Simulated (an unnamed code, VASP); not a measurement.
**One calculation of Te2Mo, two programs**

Contents of INCAR:

```
SYSTEM = Te2Mo
ALGO = Normal
EDIFF = 1E-6
ENCUT = 520
GGA = PE
ISIF = 2
ISMEAR = 0
IVDW = 12
LASPH = .True.
LCHARG = .False.
LREAL = .False.
LWAVE = .False.
NBANDS = 20
NELM = 100
PREC = Accurate
SIGMA = 0.05
```

File KPOINTS:

```
k-points
0
Gamma
  9 9 4
  0 0 0
```

File POSCAR:

```
Te2Mo
1.0
    3.4951583719      0.0000000000      0.0000000000
   -1.7475791860      3.0268959403      0.0000000000
    0.0000000000      0.0000000000      7.6245546660
Te Mo
2 1
Direct
    0.3162696480      0.6325392959      0.7614144829
    0.3503970187      0.7007940374      0.2385855171
    0.0000000000      0.0000000000      0.0000000000
```

Input for the unnamed code:

```yaml
crystal:
  lattice:
    - [3.4951583719, 0.0, 0.0]
    - [-1.747579186, 3.0268959403, 0.0]
    - [0.0, 0.0, 7.624554666]
  atoms:
    - { symbol: Te, position: [0.316269648, 0.6325392959, 0.7614144829] }
    - { symbol: Te, position: [0.3503970187, 0.7007940374, 0.2385855171] }
    - { symbol: Mo, position: [0.0, 0.0, 0.0] }
basis:
  ecutwfc: 420
kpoints:
  mp_grid: { grid: [9, 9, 4] }
hamiltonian:
  xc: pbe
  dispersion: d3bj
scf:
  occupations: { method: gaussian, width: 0.05 }
output:
  forces: true
  stress: true
  eigenvalues: true
```

Change from the starting cell: mode 5 frozen in at -0.103 Å, strain +e along z and -e/2 along x and y +0.0000.

Alike in both runs: task single point; functional PBE; dispersion D3(BJ); k mesh 9 × 9 × 4; occupations gaussian, width 0.05 eV; no spin polarisation.

|  | VASP | unnamed code |
| --- | --- | --- |
| version | VASP 6.6.1 | unnamed code |
| potentials or method | VASP PAW PBE potentials, release 64 (Te, Mo_sv) | scalar-relativistic, plane waves, PAW |
| plane-wave cutoff (eV) | 520 | 420 |
| valence electrons in the cell | 26 | 46 |

The unnamed code gave:

| Item | Value |
| --- | --- |
| gap on the k mesh at the Fermi level (eV) | 0.96 |
| least direct gap on the mesh (eV) | 1.16 |
| pressure (GPa) | 0.3 |
| traceless stress, the component that is largest in VASP (GPa) | -4.86 |
| rms of the force components (eV/Å) | 0.310 |

Q: Estimate VASP's values.

A: gap on the k mesh at the Fermi level (eV): 0.97; least direct gap on the mesh (eV): 1.16; pressure (GPa): 0.3; traceless stress, the component that is largest in VASP (GPa): -4.85; rms of the force components (eV/Å): 0.310.

Atom by atom the forces differ by 0.006 eV/Å (rms over components). VASP's potentials hold 26 valence electrons a cell and the unnamed code's 46, so a difference there can come from the potentials and not from the codes.

Neither program's run includes spin-orbit coupling.

Time and hardware:

- unnamed code: 21 s of wall time on 1 thread of an Arm Neoverse V1, started by `dft run input.yaml --threads 1 --pin off --max-ram 2048MiB --backend cpu --events-out ev --progress --plain --runs-dir out`.

Each time is that of a single run on a shared host, so it is rough. A time includes anything else that the run computed. The unnamed code was a development build. These times show the scale of the cost.
